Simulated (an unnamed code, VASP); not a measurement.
# ZrO2 in VASP and in the unnamed code

```
Zr O
1.0
     0.00000    2.66175    2.29932
     2.66175    0.00000    2.29932
     2.66175    2.66175    0.00000
Zr O
1 2
Cartesian
  0.0000 0.0000 0.0000
  1.3309 1.3309 1.1497
  3.9926 3.9926 3.4490
```

Alike in both runs: task single point; functional PBEsol; k mesh 6 × 6 × 6; occupations gaussian, width 0.02 eV; no spin polarisation.

|  | VASP | unnamed code |
| --- | --- | --- |
| version | VASP 6.6.1 | unnamed code |
| potentials or method | VASP PAW PBE potentials, release 64 (Zr_sv, O), cutoff 600 eV | plane waves, PAW |
| valence electrons in the cell | 24 | 24 |

```csv
,VASP,unnamed code,unnamed code less VASP
pressure (GPa),0.6,0.4,-0.21
"traceless stress, the component that is largest in VASP (GPa)",43.54,43.60,+0.060
```

VASP's potentials were made for PBE, not for PBEsol. The functional is the same, so the differences come from potentials, cutoffs and numerics.
